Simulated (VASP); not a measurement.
LaCoPO: relaxation of shape and atoms at fixed volume with PBE

Crystal: LaCoPO.

```
La Co P O
1.0
     3.96468    0.00000    0.00000
     0.00000    3.96468    0.00000
     0.00000    0.00000    8.54558
La Co P O
2 2 2 2
Cartesian
  0.0000 1.9823 7.2513
  1.9823 0.0000 1.2943
  1.9823 1.9823 4.2728
  0.0000 0.0000 4.2728
  1.9823 0.0000 5.3494
  0.0000 1.9823 3.1962
  0.0000 0.0000 0.0000
  1.9823 1.9823 0.0000
```

```yaml
Program: VASP 6.6.1
Task: relaxation of shape and atoms at fixed volume
Functional: PBE
Potentials_or_basis: VASP PAW PBE potentials, release 64 (La, Co, P, O)
Cutoff: 600 eV
k_mesh: 8 × 8 × 4
Occupations: gaussian, width 0.05 eV
Spin: no spin polarisation
Dipole_correction: no
Further_INCAR_settings: ALGO = Normal; EDIFF = 1e-07; IBRION = 2; EDIFFG = -0.01; NSW = 60; ISIF = 4
```

```yaml
Energy_gained_by_relaxing: 0.8 meV/atom
Ionic_steps: 5
Pressure_after_relaxing: -2.0 GPa
Largest_force_after_relaxing: 0.006 eV/Å
Band_gap_on_the_k_mesh: zero (bands 31 and 32 overlap by 2.11 eV)
```

Forces on the atoms (eV/Å):
```
La   0.000  0.000 -0.002
La   0.000  0.000  0.002
Co   0.000  0.000  0.000
Co   0.000  0.000  0.000
P    0.000  0.000 -0.006
P    0.000  0.000  0.006
O    0.000  0.000  0.000
O    0.000  0.000  0.000
```

Stress tensor (GPa, compression positive):
```
-1.98  0.00  0.00
 0.00 -1.98  0.00
 0.00  0.00 -2.07
```

Step by step:
```
step  energy change (eV)  largest force (eV/Å)  pressure (GPa)  volume (Å³)
   1              0.0000                0.2571           -2.71       134.33
   2             -0.0054                0.0781           -2.16       134.33
   3             -0.0055                0.0648           -2.09       134.33
   4             -0.0060                0.0288           -2.03       134.33
   5             -0.0061                0.0060           -2.01       134.33
```

Final structure:
```
CELL_PARAMETERS angstrom
3.96246 0.00000 0.00000
0.00000 3.96246 0.00000
0.00000 0.00000 8.55519
ATOMIC_POSITIONS crystal
La 0.00000 0.50000 0.84987
La 0.50000 0.00000 0.15013
Co 0.50000 0.50000 0.50000
Co 0.00000 0.00000 0.50000
P 0.50000 0.00000 0.62406
P 0.00000 0.50000 0.37594
O 0.00000 0.00000 0.00000
O 0.50000 0.50000 0.00000
```

Levels at points of the mesh, in eV from the Fermi level:
| k point | band 29 | band 30 | band 31 | band 32 | band 33 | band 34 |
| --- | --- | --- | --- | --- | --- | --- |
| (0.00, 0.00, 0.00) | -0.59 | -0.58 | -0.35 | 1.34 | 1.74 | 2.06 |
| (0.50, 0.00, 0.00) | -1.05 | -1.05 | 0.89 | 0.89 | 0.97 | 0.97 |
| (0.50, 0.50, 0.00) | -1.11 | -1.11 | -1.07 | -1.07 | -0.09 | -0.09 |
| (0.00, 0.00, 0.50) | -0.59 | -0.39 | -0.35 | 0.85 | 1.52 | 2.08 |
| (0.50, 0.00, 0.50) | -1.07 | -1.07 | 1.01 | 1.01 | 1.04 | 1.04 |
| (0.50, 0.50, 0.50) | -1.11 | -1.11 | -1.11 | -1.11 | -0.09 | -0.09 |

It took 34 min on 1 thread of Intel Xeon 8259CL, on a shared host, peak memory 0.49 GiB.

Caveat: spin-orbit coupling is left out, which moves the levels of the heavy elements; the run has no spin polarisation. Spin polarisation is off, so any magnetic state and its effect on volume and gap are missing.
